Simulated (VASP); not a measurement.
# AgPt5O (P4/mmm) in VASP: single point with PBE

Aim: the single point of AgPt5O with PBE.

All numbers are computed with VASP 6.6.1; they aren't measurements. Logs are shortened: lines on timing, memory, paths and dates and some standing lists are left out, and cuts for length are marked.

**1. The cell of the first run**

Symmetry: P4/mmm, No. 123, tetragonal system. The conventional cell has a = 3.941 Å, b = 3.941 Å, c = 6.915 Å, α = 90.00°, β = 90.00°, γ = 90.00°. Within 3.2 Å of Pt (site symmetry 2mm) lie 2 O at 2.44 Å and 7 Pt at 2.79 to 2.88 Å and 2 Ag at 2.82 Å. Within 3.7 Å of Pt (site symmetry 4/mmm) lie 4 Ag at 2.79 Å and 8 Pt at 2.82 Å and 2 O at 3.46 Å. Within 3.2 Å of O (site symmetry 4/mmm) lie 8 Pt at 2.44 Å. Ag (site symmetry 4/mmm) has 12 Pt at 2.79 to 2.82 Å within 3.7 Å.

**2. Single point, PBE**

INCAR

```
SYSTEM = AgPt5O
PREC     = Accurate       ! precision mode
ENCUT    = 600            ! plane-wave cutoff, eV
EDIFF    = 1E-6           ! SCF threshold, eV
ISMEAR   = -1             ! smearing method
SIGMA    = 0.113          ! smearing width, eV
LREAL    = .FALSE.        ! projectors in reciprocal space
LASPH    = .TRUE.         ! aspherical terms in the spheres
NELM     = 120            ! most SCF steps
ALGO     = Normal         ! electronic algorithm
ISIF     = 2              ! what is computed and relaxed
LWAVE    = .FALSE.        ! write WAVECAR
LCHARG   = .FALSE.        ! write CHGCAR
GGA      = PE             ! functional
NBANDS   = 42             ! bands
GGA_COMPAT= .FALSE.
```

KPOINTS

```
Automatic mesh
0
G
  8 8 5
  0 0 0
```

POSCAR

```
AgPt5O
1.0
    3.9409371836      0.0000000000      0.0000000000
    0.0000000000      3.9409371836      0.0000000000
    0.0000000000      0.0000000000      6.9147878115
Pt O Ag
5 1 1
Direct
    0.0000000000      0.5000000000      0.2914661801
    0.5000000000      0.0000000000      0.2914661801
    0.0000000000      0.5000000000      0.7085338199
    0.5000000000      0.0000000000      0.7085338199
    0.0000000000      0.0000000000      0.0000000000
    0.0000000000      0.0000000000      0.5000000000
    0.5000000000      0.5000000000      0.0000000000
```

Potentials or basis: VASP PAW PBE potentials, release 64 (Pt, O, Ag).

Launch:

```
cat potpaw_PBE.64/Pt/POTCAR potpaw_PBE.64/O/POTCAR potpaw_PBE.64/Ag/POTCAR > POTCAR
mpirun -np 1 vasp_std > vasp.out
```

OUTCAR:

```text
SYSTEM = AgPt5O
   PREC = Accurate
   ENCUT = 600
   EDIFF = 1E-6
   ISMEAR = -1
   LREAL = .FALSE.
   LASPH = .TRUE.
   NELM = 120
   ISIF = 2
   GGA = PE

 ion  position               nearest neighbor table
   1  0.000  0.500  0.291-   6 2.44   6 2.44   2 2.79   2 2.79   2 2.79   2 2.79   7 2.82   5 2.82
                             7 2.82   5 2.82   3 2.88
   2  0.500  0.000  0.291-   6 2.44   6 2.44   1 2.79   1 2.79   1 2.79   1 2.79   7 2.82   5 2.82
                             5 2.82   7 2.82   4 2.88
   3  0.000  0.500  0.709-   6 2.44   6 2.44   4 2.79   4 2.79   4 2.79   4 2.79   7 2.82   5 2.82
                             7 2.82   5 2.82   1 2.88
   4  0.500  0.000  0.709-   6 2.44   6 2.44   3 2.79   3 2.79   3 2.79   3 2.79   7 2.82   5 2.82
                             5 2.82   7 2.82   2 2.88
   5  0.000  0.000  0.000-   7 2.79   7 2.79   7 2.79   7 2.79   1 2.82   1 2.82   3 2.82   2 2.82
                             2 2.82   4 2.82   3 2.82   4 2.82
   6  0.000  0.000  0.500-   1 2.44   2 2.44   3 2.44   4 2.44   1 2.44   3 2.44   2 2.44   4 2.44

   7  0.500  0.500  0.000-   5 2.79   5 2.79   5 2.79   5 2.79   1 2.82   2 2.82   4 2.82   2 2.82
                             1 2.82   3 2.82   3 2.82   4 2.82

  LATTYP: Found a simple tetragonal cell.
 ALAT       =     3.9409371836
 C/A-ratio  =     1.7546049301

  Lattice vectors:

 A1 = (   3.9409371836,   0.0000000000,   0.0000000000)
 A2 = (   0.0000000000,   3.9409371836,   0.0000000000)
 A3 = (   0.0000000000,   0.0000000000,   6.9147878115)

Analysis of symmetry for initial positions (statically):
=====================================================================
 Subroutine PRICEL returns:
 Original cell was already a primitive cell.

 Routine SETGRP: Setting up the symmetry group for a
 simple tetragonal supercell.

 Subroutine GETGRP returns: Found 16 space group operations
 (whereof 16 operations were pure point group operations)
 out of a pool of 16 trial point group operations.

The static configuration has the point symmetry D_4h.

Analysis of symmetry for dynamics (positions and initial velocities):
=====================================================================
 Subroutine PRICEL returns:
 Original cell was already a primitive cell.

 Routine SETGRP: Setting up the symmetry group for a
 simple tetragonal supercell.

 Subroutine GETGRP returns: Found 16 space group operations
 (whereof 16 operations were pure point group operations)
 out of a pool of 16 trial point group operations.
[... 114 lines left out ...]
   NSW    =      0    number of steps for IOM
   IBRION =     -1    ionic relax: 0-MD 1-quasi-New 2-CG
   NFREE  =      0    steps in history (QN), initial steepest desc. (CG)
   ISIF   =      2    stress and relaxation
   ISYM   =      2    0-nonsym 1-usesym 2-fastsym
   POTIM  = 0.5000    time-step for ionic-motion
   TEBEG  =    0.0;   TEEND  =   0.0 temperature during run
   PSTRESS=    0.0 pullay stress
   NELECT =      67.0000    total number of electrons
   NUPDOWN=      -1.0000    fix difference up-down
   EMIN   =  10.00;   EMAX   =-10.00  energy-range for DOS
   EFERMI =   0.00;   METHOD = LEGACY
   ISMEAR =    -1;   SIGMA  =   0.11  broadening in eV -4-tet -1-fermi 0-gaus
   EFERMI_NEDOS =   21; number of points for ismear=-14 and -15
   IALGO  =     38    algorithm
   IMIX   =      4    mixing-type and parameters
     AMIX     =   0.40;   BMIX     =  1.00
     AMIX_MAG =   1.60;   BMIX_MAG =  1.00
  volume/ion in A,a.u.               =      15.34       103.53
  Fermi-wavevector in a.u.,A,eV,Ry     =   1.398859  2.643459 26.623952  1.956805
  Thomas-Fermi vector in A             =   2.521975
   LORBIT       =      0    0 simple, 1 ext, 2 COOP (PROOUT), +10 PAW based schemes
   GGA     = PE    functional components
   LHFCALC =     F    Hartree Fock is set to
   AEXX    =    0.0000 exact exchange contribution
   IVDW    =     0    specifies the selected vdW correction
   LEPSILON=     F    determine dielectric tensor
   LRPA    =     F    only Hartree local field effects (RPA)
 non-spin polarized calculation
  energy-cutoff  :      600.00
  volume of cell :      107.39
 maximum number of plane-waves:      3604
 NGX is ok and might be reduce to    32

 number of electron      66.9999994 magnetization

 Free energy of the ion-electron system (eV)
  ---------------------------------------------------
  ext. energy  EPLUGINS =         0.00000000
  ---------------------------------------------------
  free energy    TOTEN  =       -35.97691184 eV

  energy without entropy =      -35.64044882  energy(sigma->0) =      -35.80868033

 E-fermi :   8.8386     XC(G=0): -12.6946

 val. band max:        8.8344023231   @ k =   0.5000   0.2500   0.0000
 cond. band min:       8.8441489078   @ k =   0.2500   0.2500   0.4000
 fundamental gap:      0.0097465848
 Fermi energy:         8.8386112889

 k-point     1 :       0.0000    0.0000    0.0000
  band No.  band energies     occupation
      1      -9.9122      2.00000
      2       0.8001      2.00000
      3       1.3091      2.00000
      4       2.7613      2.00000
      5       2.8267      2.00000
      6       2.9777      2.00000
[... 1069 lines left out ...]
     41      15.8879      0.00000
     42      16.1511      0.00000

 [... further k-points ...]

------------------------ aborting loop because EDIFF is reached ----------------------------------------

  FORCE on cell =-STRESS in cart. coord.  units (eV):
  Direction    XX          YY          ZZ          XY          YZ          ZX
  --------------------------------------------------------------------------------------
  -------------------------------------------------------------------------------------
  Total       -0.2134698     -0.2134698     -0.1987184      0.0000000     -0.0000000      0.0000000
  in kB       -3.1847050     -3.1847050     -2.9646322      0.0000000     -0.0000000      0.0000000
  external PRESSURE =      -3.1113474 kB  Pullay stress =       0.0000000 kB

 VOLUME and BASIS-vectors are now :
 -----------------------------------------------------------------------------
  energy-cutoff  :      600.00
  volume of cell :      107.39
      direct lattice vectors                 reciprocal lattice vectors
     3.940937184  0.000000000  0.000000000     0.253746749  0.000000000  0.000000000
     0.000000000  3.940937184  0.000000000     0.000000000  0.253746749  0.000000000
     0.000000000  0.000000000  6.914787812     0.000000000  0.000000000  0.144617597

 POSITION                                       TOTAL-FORCE (eV/Angst)
 -----------------------------------------------------------------------------------
      0.00000      1.97047      2.01543        -0.000000     -0.000000     -0.007773
      1.97047      0.00000      2.01543        -0.000000      0.000000     -0.007773
      0.00000      1.97047      4.89936        -0.000000     -0.000000      0.007773
      1.97047      0.00000      4.89936         0.000000     -0.000000      0.007773
      0.00000      0.00000      0.00000        -0.000000      0.000000      0.000000
      0.00000      0.00000      3.45739        -0.000000      0.000000      0.000000
      1.97047      1.97047      0.00000        -0.000000      0.000000      0.000000
 -----------------------------------------------------------------------------------
    total drift:                                0.000000     -0.000000     -0.000000

  FREE ENERGIE OF THE ION-ELECTRON SYSTEM (eV)
  ---------------------------------------------------
  free  energy   TOTEN  =       -35.9769118429 eV

  energy  without entropy=      -35.6404488240  energy(sigma->0) =      -35.80868033
```

stdout:

```text
POSCAR found type information on POSCAR PtO Ag
 POSCAR found :  3 types and       7 ions
 scaLAPACK will be used
 LDA part: xc-table for (Slater+PW92), standard interpolation
 POSCAR, INCAR and KPOINTS ok, starting setup
 FFT: planning ... GRIDC
 FFT: planning ... GRID_SOFT
 FFT: planning ... GRID
 WAVECAR not read
 entering main loop
```

Wall time 3.5 min (1 thread of Intel Xeon 8481C, shared host); peak memory 0.38 GiB.

Results:

```yaml
Free_energy: -35.9769 eV
Pressure: -0.3 GPa
Largest_force: 0.008 eV/Å
Band_gap_on_the_k_mesh: zero (an odd number of electrons rules out a gap without spin polarisation)
```

Forces on the atoms (eV/Å):
```
Pt   0.000  0.000 -0.008
Pt   0.000  0.000 -0.008
Pt   0.000  0.000  0.008
Pt   0.000  0.000  0.008
Pt   0.000  0.000  0.000
O    0.000  0.000  0.000
Ag   0.000  0.000  0.000
```

Caveat: spin-orbit coupling is left out, which moves the levels of the heavy elements.
